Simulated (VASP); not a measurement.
# Os (Fm-3m) in VASP: further runs, part 2 of 2

VASP 6.6.1. Earlier steps stand in the parts before.

## (3) Relaxation of cell and atoms, LDA

This run uses another cell than the first one, of 13.76 Å³/atom.

INCAR reads:

```
SYSTEM = Os
PREC = Accurate
ENCUT = 600
EDIFF = 1E-7
ISMEAR = 1
SIGMA = 0.05
LREAL = .FALSE.
LASPH = .TRUE.
NELM = 120
ALGO = Normal
ISIF = 3
LWAVE = .FALSE.
LCHARG = .FALSE.
GGA = CA
IBRION = 2
NSW = 80
EDIFFG = -0.02
GGA_COMPAT = .FALSE.
NELMIN = 4
```

KPOINTS reads:

```
Automatic mesh
0
G
  5 5 5
  0 0 0
```

POSCAR reads:

```
Os
1.0
    3.8041753932      0.0000000000      0.0000000000
    0.0000000000      3.8041753932      0.0000000000
    0.0000000000      0.0000000000      3.8041753932
Os
4
Direct
    0.0000000000      0.0000000000      0.0000000000
    0.0000000000      0.5000000000      0.5000000000
    0.5000000000      0.0000000000      0.5000000000
    0.5000000000      0.5000000000      0.0000000000
```

Potentials or basis: VASP PAW LDA potentials, release 64 (Os).

Launch:

```bash
cat potpaw_LDA.64/Os/POTCAR > POTCAR
mpirun -np 1 vasp_std > vasp.out
```

OUTCAR:

```text
SYSTEM = Os
   PREC = Accurate
   ENCUT = 600
   EDIFF = 1E-7
   ISMEAR = 1
   LREAL = .FALSE.
   LASPH = .TRUE.
   NELM = 120
   ISIF = 3
   GGA = CA
   IBRION = 2
   NSW = 80
   EDIFFG = -0.02
   NELMIN = 4

 ion  position               nearest neighbor table
   1  0.000  0.000  0.000-   2 2.69   3 2.69   4 2.69   2 2.69   3 2.69   2 2.69   4 2.69   2 2.69
                             3 2.69   4 2.69   3 2.69   4 2.69
   2  0.000  0.500  0.500-   1 2.69   3 2.69   4 2.69   1 2.69   4 2.69   1 2.69   3 2.69   1 2.69
                             3 2.69   4 2.69   4 2.69   3 2.69
   3  0.500  0.000  0.500-   1 2.69   2 2.69   4 2.69   1 2.69   4 2.69   2 2.69   4 2.69   4 2.69
                             1 2.69   2 2.69   1 2.69   2 2.69
   4  0.500  0.500  0.000-   1 2.69   2 2.69   3 2.69   2 2.69   3 2.69   1 2.69   3 2.69   3 2.69
                             1 2.69   2 2.69   2 2.69   1 2.69

  LATTYP: Found a simple cubic cell.
 ALAT       =     3.8041753932

  Lattice vectors:

 A1 = (   3.8041753932,   0.0000000000,   0.0000000000)
 A2 = (   0.0000000000,   3.8041753932,   0.0000000000)
 A3 = (   0.0000000000,   0.0000000000,   3.8041753932)

Analysis of symmetry for initial positions (statically):
=====================================================================
 Subroutine PRICEL returns following result:

  LATTYP: Found a face centered cubic cell.
 ALAT       =     3.8041753932

  Lattice vectors:

 A1 = (   1.9020876966,  -1.9020876966,   0.0000000000)
 A2 = (   1.9020876966,   0.0000000000,   1.9020876966)
 A3 = (   0.0000000000,  -1.9020876966,   1.9020876966)

   4 primitive cells build up your supercell.

 Routine SETGRP: Setting up the symmetry group for a
 simple cubic supercell.

 Subroutine GETGRP returns: Found 48 space group operations
 (whereof 48 operations were pure point group operations)
 out of a pool of 48 trial point group operations.

The static configuration has the point symmetry O_h .

Analysis of symmetry for dynamics (positions and initial velocities):
=====================================================================
 Subroutine PRICEL returns following result:

  LATTYP: Found a face centered cubic cell.
[... 112 lines left out ...]
   NUPDOWN=      -1.0000    fix difference up-down
   EMIN   =  10.00;   EMAX   =-10.00  energy-range for DOS
   EFERMI =   0.00;   METHOD = LEGACY
   ISMEAR =     1;   SIGMA  =   0.05  broadening in eV -4-tet -1-fermi 0-gaus
   EFERMI_NEDOS =   21; number of points for ismear=-14 and -15
   IALGO  =     38    algorithm
   IMIX   =      4    mixing-type and parameters
     AMIX     =   0.40;   BMIX     =  1.00
     AMIX_MAG =   1.60;   BMIX_MAG =  1.00
  volume/ion in A,a.u.               =      13.76        92.88
  Fermi-wavevector in a.u.,A,eV,Ry     =   1.366252  2.581843 25.397258  1.866646
  Thomas-Fermi vector in A             =   2.492409
   LORBIT       =      0    0 simple, 1 ext, 2 COOP (PROOUT), +10 PAW based schemes
   GGA     = CA    functional components
   LHFCALC =     F    Hartree Fock is set to
   AEXX    =    0.0000 exact exchange contribution
   IVDW    =     0    specifies the selected vdW correction
   LEPSILON=     F    determine dielectric tensor
   LRPA    =     F    only Hartree local field effects (RPA)
 conjugate gradient relaxation of ions
 non-spin polarized calculation
 Methfessel and Paxton  Order N= 1 SIGMA  =   0.05
  energy-cutoff  :      600.00
  volume of cell :       55.05
 maximum number of plane-waves:      1861
 NGX is ok and might be reduce to    30

--------------------------------------- Ionic step        1  -------------------------------------------

 number of electron      31.9999993 magnetization

 Free energy of the ion-electron system (eV)
  ---------------------------------------------------
  ext. energy  EPLUGINS =         0.00000000
  ---------------------------------------------------
  free energy    TOTEN  =       -49.86674028 eV

  energy without entropy =      -49.86542004  energy(sigma->0) =      -49.86630020

------------------------ aborting loop because EDIFF is reached ----------------------------------------

  FORCE on cell =-STRESS in cart. coord.  units (eV):
  Direction    XX          YY          ZZ          XY          YZ          ZX
  --------------------------------------------------------------------------------------
  -------------------------------------------------------------------------------------
  Total        0.4541277      0.4541277      0.4541277      0.0000000      0.0000000      0.0000000
  in kB       13.2162126     13.2162126     13.2162126      0.0000000      0.0000000      0.0000000
  external PRESSURE =      13.2162126 kB  Pullay stress =       0.0000000 kB
[... 63 lines left out ...]
--------------------------------------- Ionic step        3  -------------------------------------------

 number of electron      31.9999992 magnetization

 Free energy of the ion-electron system (eV)
  ---------------------------------------------------
  ext. energy  EPLUGINS =         0.00000000
  ---------------------------------------------------
  free energy    TOTEN  =       -49.86740860 eV

  energy without entropy =      -49.86608550  energy(sigma->0) =      -49.86696757

 E-fermi :   9.5240     XC(G=0): -14.2545

 val. band max:        9.5140844360   @ k =   0.4000   0.2000   0.2000
 cond. band min:       9.5284578727   @ k =   0.0000   0.0000   0.0000
 fundamental gap:      0.0143734367
 Fermi energy:         9.5239629181

 k-point     1 :       0.0000    0.0000    0.0000
  band No.  band energies     occupation
      1      -1.3936      2.00000
      2       1.7706      2.00000
      3       1.7706      2.00000
      4       1.7706      2.00000
      5       2.4514      2.00000
      6       2.4514      2.00000
[... 250 lines left out ...]
  FREE ENERGIE OF THE ION-ELECTRON SYSTEM (eV)
  ---------------------------------------------------
  free  energy   TOTEN  =       -49.8674085986 eV

  energy  without entropy=      -49.8660855023  energy(sigma->0) =      -49.86696757

 reached required accuracy - stopping structural energy minimisation
```

CONTCAR:

```text
Os
   1.00000000000000
     3.8079354510851036    0.0000000000000000    0.0000000000000000
     0.0000000000000000    3.8079354510851036    0.0000000000000000
    -0.0000000000000000    0.0000000000000000    3.8079354510851036
  Os
     4
Direct
     0.0000000000000000    0.0000000000000000    0.0000000000000000
     0.0000000000000000    0.5000000000000000    0.5000000000000000
     0.5000000000000000    0.0000000000000000    0.5000000000000000
     0.5000000000000000    0.5000000000000000    0.0000000000000000

  0.00000000E+00  0.00000000E+00  0.00000000E+00
  0.00000000E+00  0.00000000E+00  0.00000000E+00
  0.00000000E+00  0.00000000E+00  0.00000000E+00
  0.00000000E+00  0.00000000E+00  0.00000000E+00
```

Wall time 28 s (1 thread of Intel Xeon 8481C, shared host); peak memory 0.15 GiB.

What came out:

```
Free energy                           : -49.8674 eV
Relaxed volume                        : 13.80 Å³/atom
Relaxed cell                          : a = 3.808 Å, b = 3.808 Å, c = 3.808 Å, α = 90.00°, β = 90.00°, γ = 90.00°
Space group after relaxing (to 0.1 Å) : Fm-3m (No. 225)
Energy gained by relaxing             : 0.2 meV/atom
Ionic steps                           : 3
Pressure after relaxing               : 0.0 GPa
Band gap on the k mesh                : zero (bands 16 and 17 overlap by 3.36 eV)
```

Step by step:
```tsv
step	energy change (eV)	largest force (eV/Å)	pressure (GPa)	volume (Å³)
1	0.0000	0.0000	1.32	55.05
2	0.0130	0.0000	-5.81	55.96
3	-0.0007	0.0000	-0.01	55.22
```

Final structure:
```cif
data_structure
_symmetry_space_group_name_H-M 'P 1'
_symmetry_Int_Tables_number 1
_cell_length_a 3.8079
_cell_length_b 3.8079
_cell_length_c 3.8079
_cell_angle_alpha 90.000
_cell_angle_beta 90.000
_cell_angle_gamma 90.000
_cell_volume 55.22
loop_
_atom_site_label
_atom_site_type_symbol
_atom_site_fract_x
_atom_site_fract_y
_atom_site_fract_z
_atom_site_occupancy
Os1 Os 0.00000 0.00000 0.00000 1
Os2 Os 0.00000 0.50000 0.50000 1
Os3 Os 0.50000 0.00000 0.50000 1
Os4 Os 0.50000 0.50000 0.00000 1
```

Levels at points of the mesh, in eV from the Fermi level:
| k point | band 14 | band 15 | band 16 | band 17 | band 18 | band 19 |
| --- | --- | --- | --- | --- | --- | --- |
| (0.00, 0.00, 0.00) | 2.44 | 2.44 | 2.45 | 2.45 | 2.45 | 3.16 |

Caveat: spin-orbit coupling is left out, which moves the levels of the heavy elements.
